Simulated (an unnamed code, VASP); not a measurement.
# SiC: VASP beside the unnamed code

INCAR

```
PREC = Accurate ; ENCUT = 520
EDIFF = 1E-6 ; ISMEAR = 0
SIGMA = 0.05 ; LREAL = F
LASPH = T ; NELM = 80
ALGO = Normal ; ISIF = 2
LWAVE = F ; LCHARG = F
GGA = CA ; NBANDS = 16
```

The input KPOINTS:

```
regular mesh
0
Gamma
  12 12 6
```

File POSCAR:

```
SiC
1.0
    3.0838793107      0.0000000000      0.0000000000
   -1.5419396554      2.6707178252      0.0000000000
    0.0000000000      0.0000000000      4.9264971988
Si C
2 2
Direct
    0.3333333333      0.6666666667      0.0046041256
    0.6666666667      0.3333333333      0.5046041256
    0.3333333333      0.6666666667      0.3504926021
    0.6666666667      0.3333333333      0.8504926021
```

Input for the unnamed code:

```yaml
crystal:
  lattice:
    - [3.0838793107, 0.0, 0.0]
    - [-1.5419396554, 2.6707178252, 0.0]
    - [0.0, 0.0, 4.9264971988]
  atoms:
    - { symbol: Si, position: [0.3333333333, 0.6666666667, 0.0046041256] }
    - { symbol: Si, position: [0.6666666667, 0.3333333333, 0.5046041256] }
    - { symbol: C, position: [0.3333333333, 0.6666666667, 0.3504926021] }
    - { symbol: C, position: [0.6666666667, 0.3333333333, 0.8504926021] }
basis:
  ecutwfc: 520.0
kpoints:
  mp_grid: { grid: [12, 12, 6] }
hamiltonian:
  xc: lda
  pseudopotentials: { kind: paw, paw: { folder: soft_1 } }
scf:
  occupations: { method: gaussian, width: 0.05 }
output:
  forces: true
  stress: true
  eigenvalues: true
```

Alike in both runs: task single point; functional LDA; k mesh 12 × 12 × 6; occupations gaussian, width 0.05 eV; no spin polarisation.

```csv
,VASP,unnamed code
version,VASP 6.6.1,unnamed code
potentials or method,"VASP PAW LDA potentials, release 64 (Si, C), cutoff 520 eV","scalar-relativistic, plane waves, PAW"
valence electrons in the cell,16,16
```

The unnamed code gave:

| Item | Value |
| --- | --- |
| gap on the k mesh at the Fermi level (eV) | 1.28 |
| least direct gap on the mesh (eV) | 3.39 |
| pressure (GPa) | 5.5 |
| traceless stress, the component that is largest in VASP (GPa) | 31.51 |
| rms of the force components (eV/Å) | 2.570 |

What did VASP give for the same quantities?

gap on the k mesh at the Fermi level (eV): 1.27; least direct gap on the mesh (eV): 3.37; pressure (GPa): 5.9; traceless stress, the component that is largest in VASP (GPa): 31.58; rms of the force components (eV/Å): 2.568.

LDA's correlation is that of Perdew and Zunger in VASP and of Perdew and Wang (1992) in the unnamed code. Atom by atom the forces differ by 0.002 eV/Å (rms over components).

Cost of the runs:

- unnamed code: 9.2 s of wall time on 1 thread of an Arm Neoverse N1, started by `dft run input.yaml --threads 1 --pin off --max-ram 2048MiB --backend cpu --events-out ev --progress --plain --runs-dir out`.

Each time is that of a single run on a host shared with other jobs, which can slow it. A run may also have computed things that aren't shown. The unnamed code was a development build. These times show the scale of the cost.
